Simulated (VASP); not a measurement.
Runs of VASP 6.6.1 on Cu3O2. The structure is that of space group I4/mmm (No. 139), or close to it. The cells are those of the table. 

| potentials or basis | cell | cutoff (eV) | gap on the mesh (eV) | pressure (GPa) |
| --- | --- | --- | --- | --- |
| VASP PAW LDA potentials, release 64 (Cu, O) | a = 4.683 Å, angles 130.7, 130.7, 72.4°, 5 atoms | 520 | none | -10.4 |
| VASP PAW LDA potentials, release 64 (Cu, O) | a = 4.745 Å, angles 131.9, 131.9, 70.5°, 5 atoms | 520 | none | (b) |
| VASP PAW LDA potentials, release 64 (Cu, O) | a = 4.777 Å, angles 131.2, 131.2, 71.5°, 5 atoms | 520 | none | -15.9 |
| VASP PAW LDA potentials, release 64 (Cu, O) | a = 4.656 Å, angles 128.8, 128.8, 75.4°, 5 atoms | 520 | none | -10.7 |
| VASP PAW LDA potentials, release 64 (Cu, O) | a = 4.581 Å, angles 127.8, 127.8, 76.9°, 5 atoms | 520 | none | (c) |
| VASP PAW LDA potentials, release 64 (Cu_sv_GW, O) | a = 4.564 Å, angles 128.2, 128.2, 76.3°, 5 atoms | 820 | none | -4.4 |
| VASP PAW LDA potentials, release 64 (Cu_sv_GW, O) | a = 4.623 Å, angles 129.4, 129.4, 74.3°, 5 atoms | 820 | none | (a) |
| VASP PAW LDA potentials, release 64 (Cu_sv_GW, O) | a = 4.360 Å, angles 125.0, 125.0, 81.6°, 5 atoms | 820 | none | 24.0 |
| VASP PAW LDA potentials, release 64 (Cu, O) | a = 4.716 Å, angles 130.0, 130.0, 73.5°, 5 atoms | 520 | none | -13.8 |

Alike in all rows: task single point; level LDA; no spin polarisation; k mesh 14 × 14 × 14; smearing gaussian 0.15 eV.

Question: Estimate the missing entries.

Answer: (a) -8.6; (b) -12.2; (c) -4.8.

Caveats: the cell stands under tension (at least some runs); the stress differs along the axes, from -23 to -4 GPa (at least some runs); the stress differs along the axes, from -30 to -3 GPa (at least some runs); the stress differs along the axes, from -32 to -8 GPa (at least some runs); the stress differs along the axes, from -16 to -8 GPa (at least some runs); the stress differs along the axes, from -15 to -5 GPa (at least some runs); the stress differs along the axes, from 1 to 70 GPa (at least some runs).

A gap of «none» marks levels without a gap at the run's occupations.

The runs don't all hold the same shells in valence.

Time and hardware: 9 timed runs behind this (LDA single point; inputs of 5 atoms) took 5.2 to 28 min of wall time each (median 9.2 min), on one MPI rank of Intel Xeon 6975P-C (Granite Rapids) or Intel Xeon Platinum 8375C (Ice Lake). Launch command: `mpirun -np 1 vasp_std > vasp.out`. The hosts were shared with other jobs, which can slow a run.
